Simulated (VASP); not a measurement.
# BeZnF4 (P1) in VASP: single point with PBE

Aim: the single point of BeZnF4 with PBE.

All numbers are computed with VASP 6.6.1; they aren't measurements. Logs are shortened: lines on timing, memory, paths and dates and some standing lists are left out, and cuts for length are marked.

### Step 1. The cell of the first run

The typed cell holds 12 atoms: a = 5.403 Å, b = 5.561 Å, c = 9.286 Å, α = 71.62°, β = 72.38°, γ = 58.15°.

### Step 2. Single point, PBE

The input, INCAR:

```
PREC     = Accurate       # precision mode
ENCUT    = 520            # plane-wave cutoff, eV
EDIFF    = 1E-6           # SCF threshold, eV
ISMEAR   = 0              # smearing method
SIGMA    = 0.1            # smearing width, eV
LREAL    = False          # projectors in reciprocal space
LASPH    = True           # aspherical terms in the spheres
NELM     = 80             # most SCF steps
ALGO     = Normal         # electronic algorithm
ISIF     = 2              # what is computed and relaxed
LWAVE    = False          # write WAVECAR
LCHARG   = False          # write CHGCAR
GGA      = PE             # functional
NBANDS   = 54             # bands
```

The input, KPOINTS:

```
regular mesh
0
Gamma
  4 4 4
```

The input, POSCAR:

```
BeZnF4
1.0
   -3.8796262097     -0.1034393959     -3.7596298803
   -3.9720657280     -3.8920920818     -0.0117627102
   -7.6681733696      3.6306041099      3.7736438619
Be Zn F
2 2 8
Direct
    0.8656851910      0.8736915540      0.3732289688
    0.3867339538      0.3759565871      0.8756015468
    0.2306472774      0.2495359455      0.2486602649
    0.7660246523      0.7531478527      0.7495780233
    0.1275879811     -0.0566601835      0.3294600340
    0.6036877864      0.4953206463      0.8504227428
   -0.0116776856      0.5502658827      0.3676953165
    0.5711164873      0.0471799039      0.8714442684
    0.6435125453      0.0802595092      0.2584346097
    0.1865978950      0.5421418869      0.7483225720
    0.1812558026      0.4166894862      0.0366320005
    0.6988281133      0.9224709289      0.5405196523
```

Potentials or basis: VASP PAW PBE potentials, release 64 (Be, Zn, F).

Started as:

```bash
$ cat potpaw_PBE.64/Be/POTCAR potpaw_PBE.64/Zn/POTCAR potpaw_PBE.64/F/POTCAR > POTCAR
$ mpirun -np 1 vasp_std > vasp.out
```

OUTCAR:

```text
PREC = Accurate
   ENCUT = 520
   EDIFF = 1E-6
   ISMEAR = 0
   LREAL = False
   LASPH = True
   NELM = 80
   ISIF = 2
   GGA = PE

 ion  position               nearest neighbor table
   1  0.866  0.874  0.373-   9 1.56   5 1.56   7 1.57  12 1.57
   2  0.387  0.376  0.876-   6 1.56   8 1.56  10 1.57  11 1.57
   3  0.231  0.250  0.249-   7 1.93  11 1.93   5 1.93   9 1.93
   4  0.766  0.753  0.750-   6 1.92   8 1.92  12 1.92  10 1.93
   5  0.128  0.943  0.329-   1 1.56   3 1.93
   6  0.604  0.495  0.850-   2 1.56   4 1.92
   7  0.988  0.550  0.368-   1 1.57   3 1.93
   8  0.571  0.047  0.871-   2 1.56   4 1.92
   9  0.644  0.080  0.258-   1 1.56   3 1.93
  10  0.187  0.542  0.748-   2 1.57   4 1.93
  11  0.181  0.417  0.037-   2 1.57   3 1.93
  12  0.699  0.922  0.541-   1 1.57   4 1.92

  LATTYP: Found a triclinic cell.
 ALAT       =     5.5610992872
 B/A-ratio  =     0.9716471597
 C/A-ratio  =     1.6537770931
 COS(alpha) =     0.0134895611
 COS(beta)  =     0.2862945757
 COS(gamma) =     0.5277032353

  Lattice vectors:

 A1 = (  -3.9720657280,  -3.8920920818,  -0.0117627102)
 A2 = (  -3.8796262097,  -0.1034393959,  -3.7596298803)
 A3 = (   3.6961076416,  -7.5226961917,  -3.7854065721)

Analysis of symmetry for initial positions (statically):
=====================================================================
 Subroutine PRICEL returns:
 Original cell was already a primitive cell.

 Routine SETGRP: Setting up the symmetry group for a
 triclinic supercell.

 Subroutine GETGRP returns: Found  1 space group operations
 (whereof  1 operations were pure point group operations)
 out of a pool of  2 trial point group operations.

The static configuration has the point symmetry C_1 .

Analysis of symmetry for dynamics (positions and initial velocities):
=====================================================================
 Subroutine PRICEL returns:
 Original cell was already a primitive cell.

 Routine SETGRP: Setting up the symmetry group for a
 triclinic supercell.

 Subroutine GETGRP returns: Found  1 space group operations
 (whereof  1 operations were pure point group operations)
 out of a pool of  2 trial point group operations.

The dynamic configuration has the point symmetry C_1 .

 Subroutine INISYM returns: Found  1 space group operations
 (whereof  1 operations are pure point group operations),
 and found     1 'primitive' translations

----------------------------------------------------------------------------------------

                                     Primitive cell

  volume of cell :     221.6807

  direct lattice vectors                    reciprocal lattice vectors
    -3.879626210 -0.103439396 -3.759629880    -0.066061975  0.068022887 -0.199684676
    -3.972065728 -3.892092082 -0.011762710    -0.059812990 -0.196092060  0.067117162
    -7.668173370  3.630604110  3.773643862    -0.066003086  0.067159042  0.066261951

  length of vectors
     5.403426327  5.561099287  9.285610213     0.221054898  0.215718342  0.115140741

  position of ions in fractional coordinates (direct lattice)
     0.865685191  0.873691554  0.373228969
     0.386733954  0.375956587  0.875601547
     0.230647277  0.249535945  0.248660265
     0.766024652  0.753147853  0.749578023
     0.127587981  0.943339816  0.329460034
     0.603687786  0.495320646  0.850422743
     0.988322314  0.550265883  0.367695316
     0.571116487  0.047179904  0.871444268
     0.643512545  0.080259509  0.258434610
     0.186597895  0.542141887  0.748322572
     0.181255803  0.416689486  0.036632000
     0.698828113  0.922470929  0.540519652

  ion indices of the primitive-cell ions
   primitive index   ion index
                 1           1
                 2           2
                 3           3
                 4           4
                 5           5
                 6           6
                 7           7
                 8           8
                 9           9
                10          10
                11          11
                12          12

----------------------------------------------------------------------------------------

 KPOINTS: regular mesh

Automatic generation of k-mesh.
 Grid dimensions read from file:
 generate k-points for:    4    4    4

 Generating k-lattice:

  Cartesian coordinates                     Fractional coordinates (reciprocal lattice)
    -0.016515494  0.017005722 -0.049921169     0.250000000  0.000000000  0.000000000
    -0.014953247 -0.049023015  0.016779290     0.000000000  0.250000000  0.000000000
    -0.016500771  0.016789760  0.016565488    -0.000000000 -0.000000000  0.250000000

  Length of vectors
     0.055263724  0.053929585  0.028785185

  Shift w.r.t. Gamma in fractional coordinates (k-lattice)
     0.000000000  0.000000000  0.000000000

 Subroutine IBZKPT returns following result:
 ===========================================

 Found     36 irreducible k-points:

 Following reciprocal coordinates:
            Coordinates               Weight
  0.000000  0.000000  0.000000      1.000000
  0.250000  0.000000 -0.000000      2.000000
  0.500000  0.000000 -0.000000      1.000000
  0.000000  0.250000 -0.000000      2.000000
  0.250000  0.250000 -0.000000      2.000000
  0.500000  0.250000 -0.000000      2.000000
[... 16 lines left out ...]
  0.000000 -0.250000  0.250000      2.000000
  0.250000 -0.250000  0.250000      2.000000
 [... further k-points ...]
   k-points           NKPTS =     36   k-points in BZ     NKDIM =     36   number of bands    NBANDS=     54
   number of dos      NEDOS =    301   number of ions     NIONS =     12
   total plane-waves  NPLWV = 117600
   dimension x,y,z NGX =    40 NGY =   42 NGZ =   70
   dimension x,y,z NGXF=    80 NGYF=   84 NGZF=  140
   ions per type =               2   2   8
   NGX,Y,Z   is equivalent  to a cutoff of  12.31, 12.56, 12.53 a.u.
   NGXF,Y,Z  is equivalent  to a cutoff of  24.61, 25.11, 25.07 a.u.
 SYSTEM =  unknown system
   PREC   = accura    normal or accurate (medium, high low for compatibility)
   ISTART =      0    job   : 0-new  1-cont  2-samecut
   ICHARG =      2    charge: 1-file 2-atom 10-const
   ISPIN  =      1    spin polarized calculation?
   LNONCOLLINEAR =      F non collinear calculations
   LSORBIT =      F    spin-orbit coupling
   LASPH  =      T    aspherical Exc in radial PAW
   ENCUT  =  520.0 eV  38.22 Ry    6.18 a.u.  10.05 10.34 17.27*2*pi/ulx,y,z
   NELM   =     80;   NELMIN=  2; NELMDL= -5     # of ELM steps
   EDIFF  = 0.1E-05   stopping-criterion for ELM
   LREAL  =      F    real-space projection
   EDIFFG = 0.1E-04   stopping-criterion for IOM
   NSW    =      0    number of steps for IOM
   IBRION =     -1    ionic relax: 0-MD 1-quasi-New 2-CG
   NFREE  =      0    steps in history (QN), initial steepest desc. (CG)
   ISIF   =      2    stress and relaxation
   ISYM   =      2    0-nonsym 1-usesym 2-fastsym
   POTIM  = 0.5000    time-step for ionic-motion
   TEBEG  =    0.0;   TEEND  =   0.0 temperature during run
   PSTRESS=    0.0 pullay stress
   NELECT =      84.0000    total number of electrons
   NUPDOWN=      -1.0000    fix difference up-down
   EMIN   =  10.00;   EMAX   =-10.00  energy-range for DOS
   EFERMI =   0.00;   METHOD = LEGACY
   ISMEAR =     0;   SIGMA  =   0.10  broadening in eV -4-tet -1-fermi 0-gaus
   EFERMI_NEDOS =   21; number of points for ismear=-14 and -15
   IALGO  =     38    algorithm
   IMIX   =      4    mixing-type and parameters
     AMIX     =   0.40;   BMIX     =  1.00
     AMIX_MAG =   1.60;   BMIX_MAG =  1.00
  volume/ion in A,a.u.               =      18.47       124.66
  Fermi-wavevector in a.u.,A,eV,Ry     =   1.184655  2.238674 19.094525  1.403408
  Thomas-Fermi vector in A             =   2.320865
   LORBIT       =      0    0 simple, 1 ext, 2 COOP (PROOUT), +10 PAW based schemes
   GGA     = PE    functional components
   LHFCALC =     F    Hartree Fock is set to
   AEXX    =    0.0000 exact exchange contribution
   IVDW    =     0    specifies the selected vdW correction
   LEPSILON=     F    determine dielectric tensor
   LRPA    =     F    only Hartree local field effects (RPA)
 non-spin polarized calculation
 Gauss-broadening in eV      SIGMA  =   0.10
  energy-cutoff  :      520.00
  volume of cell :      221.68
 maximum number of plane-waves:      6000
   NGX = 21   NGY = 21   NGZ = 35

 number of electron      84.0000008 magnetization

 Free energy of the ion-electron system (eV)
  ---------------------------------------------------
  ext. energy  EPLUGINS =         0.00000000
  ---------------------------------------------------
  free energy    TOTEN  =       -57.01994768 eV

  energy without entropy =      -57.01994768  energy(sigma->0) =      -57.01994768

 E-fermi :  -4.5297     XC(G=0):  -6.9273

 val. band max:       -4.9574123032   @ k =   0.5000  -0.0000   0.5000
 cond. band min:       0.6857622187   @ k =   0.0000   0.0000   0.0000
 fundamental gap:      5.6431745220
 Fermi energy:        -4.5296819546

 k-point     1 :       0.0000    0.0000    0.0000
  band No.  band energies     occupation
      1     -25.6702      2.00000
      2     -25.5855      2.00000
      3     -25.2120      2.00000
      4     -25.1373      2.00000
      5     -25.1310      2.00000
      6     -25.1221      2.00000
[... 46 lines left out ...]
     53       8.3421      0.00000
     54       8.6172      0.00000

 k-point     2 :       0.2500    0.0000   -0.0000
  band No.  band energies     occupation
      1     -25.6351      2.00000
      2     -25.5678      2.00000
      3     -25.2255      2.00000
      4     -25.1621      2.00000
      5     -25.1385      2.00000
      6     -25.1249      2.00000
[... 1246 lines left out ...]
 k-point    24 :       0.2500   -0.2500    0.2500
  band No.  band energies     occupation
      1     -25.5844      2.00000
      2     -25.5619      2.00000
      3     -25.2336      2.00000
      4     -25.2052      2.00000
      5     -25.1435      2.00000
      6     -25.1187      2.00000
[... 46 lines left out ...]
     53       8.4543      0.00000
     54       8.7479      0.00000

 [... further k-points ...]

------------------------ aborting loop because EDIFF is reached ----------------------------------------

  FORCE on cell =-STRESS in cart. coord.  units (eV):
  Direction    XX          YY          ZZ          XY          YZ          ZX
  --------------------------------------------------------------------------------------
  -------------------------------------------------------------------------------------
  Total        0.2067331      0.1887081      0.1798153      0.0252668      0.0162193     -0.0036392
  in kB        1.4941451      1.3638709      1.2995991      0.1826137      0.1172234     -0.0263022
  external PRESSURE =       1.3858717 kB  Pullay stress =       0.0000000 kB

 VOLUME and BASIS-vectors are now :
 -----------------------------------------------------------------------------
  energy-cutoff  :      520.00
  volume of cell :      221.68
      direct lattice vectors                 reciprocal lattice vectors
    -3.879626210 -0.103439396 -3.759629880    -0.066061975  0.068022887 -0.199684676
    -3.972065728 -3.892092082 -0.011762710    -0.059812990 -0.196092060  0.067117162
    -7.668173370  3.630604110  3.773643862    -0.066003086  0.067159042  0.066261951

 POSITION                                       TOTAL-FORCE (eV/Angst)
 -----------------------------------------------------------------------------------
     -9.69088     -2.13499     -1.85650         0.020730     -0.004736     -0.005146
     -9.70797      1.67570      1.84581        -0.008407      0.004950      0.001874
     -3.79277     -0.09229      0.06827        -0.005002     -0.004261     -0.003785
    -11.71134     -0.28914     -0.06019        -0.003734      0.008109      0.002344
     -6.76836     -2.48862      0.75249         0.012255      0.046682      0.001273
    -10.83072      1.09727      0.93372         0.018413      0.047604      0.005343
     -8.83956     -0.90896     -2.33465        -0.028800     -0.000975      0.039973
     -9.08551      2.92116      1.14078        -0.028432     -0.001567      0.036972
     -4.79711      0.55933     -1.44507        -0.019657      0.001821     -0.044283
     -8.61562      0.58750      2.11599        -0.001482     -0.010701     -0.054065
     -2.63922     -1.50755     -0.54812         0.024489     -0.046648      0.006343
    -10.52011     -1.70022     -0.59846         0.019626     -0.040278      0.013157
 -----------------------------------------------------------------------------------
    total drift:                               -0.001801      0.002683      0.000035

  FREE ENERGIE OF THE ION-ELECTRON SYSTEM (eV)
  ---------------------------------------------------
  free  energy   TOTEN  =       -57.0199476802 eV

  energy  without entropy=      -57.0199476802  energy(sigma->0) =      -57.01994768
```

Wall time 12 min (1 thread of Intel Xeon (Emerald Rapids), shared host); peak memory 0.53 GiB.

Results:

```
Free energy            : -57.0199 eV
Pressure               : 0.1 GPa
Largest force          : 0.055 eV/Å
Band gap on the k mesh : 5.64 eV (least direct gap 5.67 eV)
```

Forces in eV/Å, atoms in the order of the input:
```
Be   0.021 -0.005 -0.005
Be  -0.008  0.005  0.002
Zn  -0.005 -0.004 -0.004
Zn  -0.004  0.008  0.002
F    0.012  0.047  0.001
F    0.018  0.048  0.005
F   -0.029 -0.001  0.040
F   -0.028 -0.002  0.037
F   -0.020  0.002 -0.044
F   -0.001 -0.011 -0.054
F    0.024 -0.047  0.006
F    0.020 -0.040  0.013
```

Levels at points of the mesh, in eV from the valence-band top:
```csv
k point,band 39,band 40,band 41,band 42,band 43,band 44,band 45,band 46
"(0.00, 0.00, 0.00)",-0.19,-0.16,-0.13,-0.02,5.64,7.10,9.02,10.96
"(0.50, 0.00, 0.00)",-0.17,-0.13,-0.06,-0.01,7.18,7.29,9.30,9.48
"(0.00, 0.50, 0.00)",-0.21,-0.14,-0.09,-0.07,7.17,7.22,9.23,9.37
"(0.50, 0.50, 0.00)",-0.20,-0.17,-0.15,-0.05,6.99,7.52,8.80,9.14
"(0.00, 0.00, 0.50)",-0.21,-0.15,-0.11,-0.09,6.21,6.25,10.09,10.16
"(0.50, 0.00, 0.50)",-0.20,-0.15,-0.06,0.00,7.09,7.49,8.97,9.29
"(0.00, 0.50, 0.50)",-0.18,-0.13,-0.09,-0.04,7.01,7.50,8.84,9.27
"(0.50, 0.50, 0.50)",-0.21,-0.16,-0.11,-0.08,7.15,7.22,9.16,9.34
```

A k mesh can miss the band edges.
